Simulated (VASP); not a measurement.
# KScS2 (P4/mmm) in VASP: relaxation of cell and atoms with r2SCAN+rVV10

Aim: the relaxation of cell and atoms of KScS2 with r2SCAN+rVV10.

Program: VASP 6.6.1. These are calculated values, not measurements. Logs are shortened: lines on timing, memory, paths and dates and some standing lists are left out, and cuts for length are marked.

**1. The cell of the first run**

The structure is tetragonal, space group P4/mmm (No. 123). Conventional cell: a = 3.980 Å, b = 3.980 Å, c = 5.417 Å, α = 90.00°, β = 90.00°, γ = 90.00°. Within 3.6 Å of K (site symmetry 4/mmm) lie 6 S at 2.71 to 2.81 Å. S (site symmetry 4/mmm) has 2 K at 2.71 Å and 4 Sc at 2.81 Å within 3.6 Å. Within 3.6 Å of S (site symmetry 4/mmm) lie 2 Sc at 2.71 Å and 4 K at 2.81 Å. Within 3.6 Å of Sc (site symmetry 4/mmm) lie 6 S at 2.71 to 2.81 Å.

**2. Relaxation of cell and atoms, r2SCAN+rVV10**

Contents of POSCAR:

```
KScS2
1.0
    3.9798153438      0.0000000000      0.0000000000
    0.0000000000      3.9798153438      0.0000000000
    0.0000000000      0.0000000000      5.4169176991
K S Sc
1 2 1
Direct
    0.0000000000      0.0000000000      0.0000000000
    0.0000000000      0.0000000000      0.5000000000
    0.5000000000      0.5000000000      0.0000000000
    0.5000000000      0.5000000000      0.5000000000
```

Contents of INCAR.step1:

```
SYSTEM = KScS2
ALGO = Normal
EDIFF = 1E-4
ENCUT = 600
GGA = PE
ISMEAR = -1
LASPH = .TRUE.
LCHARG = .FALSE.
LREAL = .FALSE.
LWAVE = .TRUE.
NELM = 100
PREC = Accurate
SIGMA = 0.03
```

Contents of INCAR.step2:

```
SYSTEM = KScS2
ALGO = Normal
BPARAM = 11.95
CPARAM = 0.0093
EDIFF = 1E-6
EDIFFG = -0.01
ENCUT = 600
IBRION = 2
ISIF = 3
ISMEAR = -1
ISTART = 1
IVDW_NL = 2
LASPH = .TRUE.
LCHARG = .FALSE.
LMIXTAU = .TRUE.
LREAL = .FALSE.
LUSE_VDW = .TRUE.
LWAVE = .FALSE.
METAGGA = R2SCAN
NELM = 100
NSW = 100
PREC = Accurate
SIGMA = 0.03
```

Contents of KPOINTS:

```
k-points
0
G
  6 6 4
  0 0 0
```

Potentials or basis: VASP PAW PBE potentials, release 64 (K_sv, S, Sc_sv).

Started as:

```
cat potpaw_PBE.64/K_sv/POTCAR potpaw_PBE.64/S/POTCAR potpaw_PBE.64/Sc_sv/POTCAR > POTCAR
cp INCAR.step1 INCAR
mpirun -np 1 vasp_std > vasp.out
cp INCAR.step2 INCAR
mpirun -np 1 vasp_std > vasp.out
```

OUTCAR:

```text
SYSTEM = KScS2
   BPARAM = 11.95
   EDIFF = 1E-6
   EDIFFG = -0.01
   ENCUT = 600
   IBRION = 2
   ISIF = 3
   ISMEAR = -1
   ISTART = 1
   IVDW_NL = 2
   LASPH = .TRUE.
   LREAL = .FALSE.
   METAGGA = R2SCAN
   NELM = 100
   NSW = 100
   PREC = Accurate

 ion  position               nearest neighbor table
   1  0.000  0.000  0.000-   2 2.71   2 2.71   3 2.81   3 2.81   3 2.81   3 2.81
   2  0.000  0.000  0.500-   1 2.71   1 2.71   4 2.81   4 2.81   4 2.81   4 2.81
   3  0.500  0.500  0.000-   4 2.71   4 2.71   1 2.81   1 2.81   1 2.81   1 2.81
   4  0.500  0.500  0.500-   3 2.71   3 2.71   2 2.81   2 2.81   2 2.81   2 2.81

  LATTYP: Found a simple tetragonal cell.
 ALAT       =     3.9798153438
 C/A-ratio  =     1.3610977473

  Lattice vectors:

 A1 = (   3.9798153438,   0.0000000000,   0.0000000000)
 A2 = (   0.0000000000,   3.9798153438,   0.0000000000)
 A3 = (   0.0000000000,   0.0000000000,   5.4169176991)

Analysis of symmetry for initial positions (statically):
=====================================================================
 Subroutine PRICEL returns:
 Original cell was already a primitive cell.

 Routine SETGRP: Setting up the symmetry group for a
 simple tetragonal supercell.

 Subroutine GETGRP returns: Found 16 space group operations
 (whereof 16 operations were pure point group operations)
 out of a pool of 16 trial point group operations.

The static configuration has the point symmetry D_4h.

Analysis of symmetry for dynamics (positions and initial velocities):
=====================================================================
 Subroutine PRICEL returns:
 Original cell was already a primitive cell.

 Routine SETGRP: Setting up the symmetry group for a
 simple tetragonal supercell.

 Subroutine GETGRP returns: Found 16 space group operations
 (whereof 16 operations were pure point group operations)
 out of a pool of 16 trial point group operations.

The dynamic configuration has the point symmetry D_4h.

 Subroutine INISYM returns: Found 16 space group operations
 (whereof 16 operations are pure point group operations),
 and found     1 'primitive' translations

----------------------------------------------------------------------------------------

                                     Primitive cell

  volume of cell :      85.7982

  direct lattice vectors                    reciprocal lattice vectors
     3.979815344  0.000000000  0.000000000     0.251267939  0.000000000  0.000000000
     0.000000000  3.979815344  0.000000000     0.000000000  0.251267939  0.000000000
     0.000000000  0.000000000  5.416917699     0.000000000  0.000000000  0.184606829

  length of vectors
     3.979815344  3.979815344  5.416917699     0.251267939  0.251267939  0.184606829

  position of ions in fractional coordinates (direct lattice)
     0.000000000  0.000000000  0.000000000
     0.000000000  0.000000000  0.500000000
     0.500000000  0.500000000  0.000000000
     0.500000000  0.500000000  0.500000000

  ion indices of the primitive-cell ions
   primitive index   ion index
                 1           1
                 2           2
                 3           3
                 4           4

----------------------------------------------------------------------------------------

 KPOINTS: k-points

Automatic generation of k-mesh.
 Grid dimensions read from file:
 generate k-points for:    6    6    4

 Generating k-lattice:

  Cartesian coordinates                     Fractional coordinates (reciprocal lattice)
     0.041877990  0.000000000  0.000000000     0.166666667  0.000000000  0.000000000
     0.000000000  0.041877990  0.000000000     0.000000000  0.166666667  0.000000000
     0.000000000  0.000000000  0.046151707     0.000000000  0.000000000  0.250000000

  Length of vectors
     0.041877990  0.041877990  0.046151707

  Shift w.r.t. Gamma in fractional coordinates (k-lattice)
     0.000000000  0.000000000  0.000000000

 Subroutine IBZKPT returns following result:
 ===========================================

 Found     30 irreducible k-points:

 Following reciprocal coordinates:
            Coordinates               Weight
  0.000000  0.000000  0.000000      1.000000
  0.166667  0.000000  0.000000      4.000000
  0.333333  0.000000  0.000000      4.000000
  0.500000  0.000000  0.000000      2.000000
  0.166667  0.166667  0.000000      4.000000
  0.333333  0.166667  0.000000      8.000000
[... 16 lines left out ...]
  0.333333  0.000000  0.500000      4.000000
  0.500000  0.000000  0.500000      2.000000
 [... further k-points ...]
   k-points           NKPTS =     30   k-points in BZ     NKDIM =     30   number of bands    NBANDS=     20
   number of dos      NEDOS =    301   number of ions     NIONS =      4
   total plane-waves  NPLWV =  49152
   dimension x,y,z NGX =    32 NGY =   32 NGZ =   48
   dimension x,y,z NGXF=    64 NGYF=   64 NGZF=   96
   ions per type =               1   2   1
   NGX,Y,Z   is equivalent  to a cutoff of  13.37, 13.37, 14.73 a.u.
   NGXF,Y,Z  is equivalent  to a cutoff of  26.73, 26.73, 29.46 a.u.
 SYSTEM =  KScS2
   PREC   = accura    normal or accurate (medium, high low for compatibility)
   ISTART =      1    job   : 0-new  1-cont  2-samecut
   ICHARG =      0    charge: 1-file 2-atom 10-const
   ISPIN  =      1    spin polarized calculation?
   LNONCOLLINEAR =      F non collinear calculations
   LSORBIT =      F    spin-orbit coupling
   LASPH  =      T    aspherical Exc in radial PAW
   ENCUT  =  600.0 eV  44.10 Ry    6.64 a.u.   7.95  7.95 10.82*2*pi/ulx,y,z
   NELM   =    100;   NELMIN=  2; NELMDL=  0     # of ELM steps
   EDIFF  = 0.1E-05   stopping-criterion for ELM
   LREAL  =      F    real-space projection
   EDIFFG = -.1E-01   stopping-criterion for IOM
   NSW    =    100    number of steps for IOM
   IBRION =      2    ionic relax: 0-MD 1-quasi-New 2-CG
   NFREE  =      1    steps in history (QN), initial steepest desc. (CG)
   ISIF   =      3    stress and relaxation
   ISYM   =      2    0-nonsym 1-usesym 2-fastsym
   POTIM  = 0.5000    time-step for ionic-motion
   TEBEG  =    0.0;   TEEND  =   0.0 temperature during run
   PSTRESS=    0.0 pullay stress
   NELECT =      32.0000    total number of electrons
   NUPDOWN=      -1.0000    fix difference up-down
   EMIN   =  10.00;   EMAX   =-10.00  energy-range for DOS
   EFERMI =   0.00;   METHOD = LEGACY
   ISMEAR =    -1;   SIGMA  =   0.03  broadening in eV -4-tet -1-fermi 0-gaus
   EFERMI_NEDOS =   21; number of points for ismear=-14 and -15
   IALGO  =     38    algorithm
   IMIX   =      4    mixing-type and parameters
     AMIX     =   0.40;   BMIX     =  1.00
     AMIX_MAG =   1.60;   BMIX_MAG =  1.00
  volume/ion in A,a.u.               =      21.45       144.75
  Fermi-wavevector in a.u.,A,eV,Ry     =   1.178416  2.226884 18.893939  1.388665
  Thomas-Fermi vector in A             =   2.314746
   LORBIT       =      0    0 simple, 1 ext, 2 COOP (PROOUT), +10 PAW based schemes
   METAGGA = R2SCAN    functional components
   LHFCALC =     F    Hartree Fock is set to
   AEXX    =    0.0000 exact exchange contribution
   IVDW_NL    =     2    kernel type
   BPARAM     =11.9500
   IVDW    =     0    specifies the selected vdW correction
   LEPSILON=     F    determine dielectric tensor
   LRPA    =     F    only Hartree local field effects (RPA)
 conjugate gradient relaxation of ions
 non-spin polarized calculation
  energy-cutoff  :      600.00
  volume of cell :       85.80
 maximum number of plane-waves:      2904
 NGX is ok and might be reduce to    32

--------------------------------------- Ionic step        1  -------------------------------------------

 number of electron      32.0000000 magnetization

 Free energy of the ion-electron system (eV)
  ---------------------------------------------------
  ext. energy  EPLUGINS =         0.00000000
  ---------------------------------------------------
  free energy    TOTEN  =       -38.54905468 eV

  energy without entropy =      -38.54868020  energy(sigma->0) =      -38.54886744

------------------------ aborting loop because EDIFF is reached ----------------------------------------

  FORCE on cell =-STRESS in cart. coord.  units (eV):
  Direction    XX          YY          ZZ          XY          YZ          ZX
  --------------------------------------------------------------------------------------
  -------------------------------------------------------------------------------------
  Total        1.0578589      1.0578589      1.0940988      0.0000000     -0.0000000      0.0000000
  in kB       19.7542356     19.7542356     20.4309721      0.0000000     -0.0000000      0.0000000
  external PRESSURE =      19.9798144 kB  Pullay stress =       0.0000000 kB
[... 23 lines left out ...]
  energy  without entropy=      -38.5486801979  energy(sigma->0) =      -38.54886744

--------------------------------------- Ionic step        2  -------------------------------------------

 number of electron      32.0000002 magnetization

 E-fermi :   2.8487     XC(G=0):  -9.9907

 val. band max:        2.7433182841   @ k =   0.0000   0.0000   0.0000
 cond. band min:       2.9509172962   @ k =   0.0000   0.0000   0.0000
 fundamental gap:      0.2075990121
 Fermi energy:         2.8486688868

 k-point     1 :       0.0000    0.0000    0.0000
  band No.  band energies     occupation
      1     -50.1228      2.00000
      2     -27.7475      2.00000
      3     -27.7475      2.00000
      4     -27.5729      2.00000
      5     -26.2446      2.00000
      6     -10.1608      2.00000
[... 12 lines left out ...]
     19       4.2828      0.00000
[... 641 lines left out ...]
  energy  without entropy=      -38.5634458750  energy(sigma->0) =      -38.56357575

--------------------------------------- Ionic step        5  -------------------------------------------

 number of electron      32.0000002 magnetization

 Free energy of the ion-electron system (eV)
  ---------------------------------------------------
  ext. energy  EPLUGINS =         0.00000000
  ---------------------------------------------------
  free energy    TOTEN  =       -38.56397706 eV

  energy without entropy =      -38.56379067  energy(sigma->0) =      -38.56388387

 E-fermi :   2.9158     XC(G=0): -10.0347

 val. band max:        2.8024464026   @ k =   0.0000   0.0000   0.0000
 cond. band min:       3.0250959468   @ k =   0.0000   0.0000   0.0000
 fundamental gap:      0.2226495442
 Fermi energy:         2.9158344779

 k-point     1 :       0.0000    0.0000    0.0000
  band No.  band energies     occupation
      1     -50.0108      2.00000
      2     -27.6379      2.00000
      3     -27.6379      2.00000
      4     -27.4629      2.00000
      5     -26.1730      2.00000
      6     -10.1089      2.00000
[... 12 lines left out ...]
     19       4.3711      0.00000
[... 561 lines left out ...]
  FREE ENERGIE OF THE ION-ELECTRON SYSTEM (eV)
  ---------------------------------------------------
  free  energy   TOTEN  =       -38.5639770640 eV

  energy  without entropy=      -38.5637906670  energy(sigma->0) =      -38.56388387

 reached required accuracy - stopping structural energy minimisation
```

Wall time 11 min (1 thread of Intel Xeon Platinum 8559C (Emerald Rapids), shared host); peak memory 0.45 GiB.

Results:

* Free energy: -38.5640 eV
* Relaxed volume: 22.08 Å³/atom
* Relaxed cell: a = 4.022 Å, b = 4.022 Å, c = 5.459 Å, α = 90.00°, β = 90.00°, γ = 90.00°
* Space group after relaxing (to 0.1 Å): P4/mmm (No. 123)
* Energy gained by relaxing: 3.7 meV/atom
* Ionic steps: 5
* Pressure after relaxing: 0.0 GPa
* Band gap on the k mesh: 0.22 eV

The path:
```tsv
step	energy change (eV)	largest force (eV/Å)	pressure (GPa)	volume (Å³)
1	0.0000	0.0000	2.00	85.80
2	-0.0126	0.0000	-0.68	89.16
3	-0.0147	0.0000	0.02	88.22
4	-0.0147	0.0000	0.00	88.27
5	-0.0149	0.0000	-0.02	88.32
```

Final structure:
```yaml
crystal:
  lattice:
    - [4.02240, 0.00000, 0.00000]
    - [0.00000, 4.02240, 0.00000]
    - [0.00000, 0.00000, 5.45888]
  atoms:
    - { symbol: K, position: [0.00000, 0.00000, 0.00000] }
    - { symbol: S, position: [0.00000, 0.00000, 0.50000] }
    - { symbol: S, position: [0.50000, 0.50000, 0.00000] }
    - { symbol: Sc, position: [0.50000, 0.50000, 0.50000] }
```

Caveat: semilocal functionals underestimate gaps, and a narrow one can read as zero; the PAW data sets were made with another functional, which shifts forces and pressure a little. A k mesh can miss the band edges.
